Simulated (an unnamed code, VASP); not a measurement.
**One calculation of FePt, two programs**

INCAR

```
  PREC = Accurate
  ENCUT = 520
  EDIFF = 1E-6
  ISMEAR = -1
  SIGMA = 0.05
  LREAL = F
  LASPH = T
  NELM = 150
  ALGO = Fast
  ISIF = 2
  LWAVE = F
  LCHARG = F
  MAGMOM = 0 0 0 1.732 1.732 1.732
  LORBIT = 11
  LSORBIT = T
  GGA_COMPAT = F
  LORBMOM = T
  LMAXMIX = 4
  GGA = PS
  NBANDS = 30
```

KPOINTS

```
regular mesh
0
Gamma
  10 10 7
```

The input POSCAR:

```
FePt
1.0
    2.7235000000      0.0000000000      0.0000000000
    0.0000000000      2.7235000000      0.0000000000
    0.0000000000      0.0000000000      3.7200000000
Pt Fe
1 1
Direct
    0.5000000000      0.5000000000      0.5000000000
    0.0000000000      0.0000000000      0.0000000000
```

input.yaml

```yaml
crystal:
  lattice:
    - [2.7235, 0.0, 0.0]
    - [0.0, 2.7235, 0.0]
    - [0.0, 0.0, 3.72]
  atoms:
    - { symbol: Pt, position: [0.5, 0.5, 0.5] }
    - { symbol: Fe, position: [0.0, 0.0, 0.0], spin: 3.0, spin_axis: [1.732, 1.732, 1.732] }
hamiltonian:
  xc: pbesol
  pseudopotentials: { kind: paw_fr }
magnetization:
  noncollinear: true
  spin_orbit: true
kpoints:
  mp_grid: { grid: [10, 10, 7] }
  band_path:
    path:
      - [[0.0, 0.0, 0.0], [0.0, 0.5, 0.0], [0.5, 0.5, 0.0], [0.0, 0.0, 0.0], [0.0, 0.0, 0.5], [0.0, 0.5, 0.5], [0.5, 0.5, 0.5], [0.0, 0.0, 0.5]]
      - [[0.0, 0.5, 0.0], [0.0, 0.5, 0.5]]
      - [[0.5, 0.5, 0.0], [0.5, 0.5, 0.5]]
    npoints: 14
scf:
  occupations: { method: fermi_dirac, width: 0.05 }
  n_extra_bands: 6
output:
  forces: true
  stress: true
  eigenvalues: true
  fatbands: false
```

Alike in both runs: functional PBEsol; k mesh 10 × 10 × 7; occupations fermi-dirac, width 0.05 eV; non-collinear spin, spin-orbit coupling.

|  | VASP | unnamed code |
| --- | --- | --- |
| version | VASP 6.6.1 | unnamed code |
| potentials or method | VASP PAW PBE potentials, release 64 (Pt, Fe) | unnamed-code PAW |
| plane-wave cutoff (eV) | 520 | 420 |
| valence electrons in the cell | 18 | 34 |
| task | single point | band structure |

|  | VASP | unnamed code | unnamed code less VASP |
| --- | --- | --- | --- |
| pressure (GPa) | -6.5 | -6.6 | -0.07 |
| traceless stress, the component that is largest in VASP (GPa) | 0.99 | 1.07 | +0.080 |
| net moment per atom (μB) | 1.62 | 1.62 | 0.000 |

VASP's potentials were made for PBE, not for PBEsol. VASP's potentials hold 18 valence electrons a cell and the unnamed code's 34, so a difference there can come from the potentials and not from the codes.

Time and hardware:

- unnamed code: 64 s of wall time on 2 threads of an Arm Neoverse V2, started by `dft run input.yaml --threads 2 --pin off --max-ram 5632MiB --backend cpu --events-out ev --progress --plain --runs-dir out`.

Each time is that of a single run on a host shared with other jobs, which can slow it. A run may also have computed things that aren't shown. The unnamed code was a development build. These times show the scale of the cost.
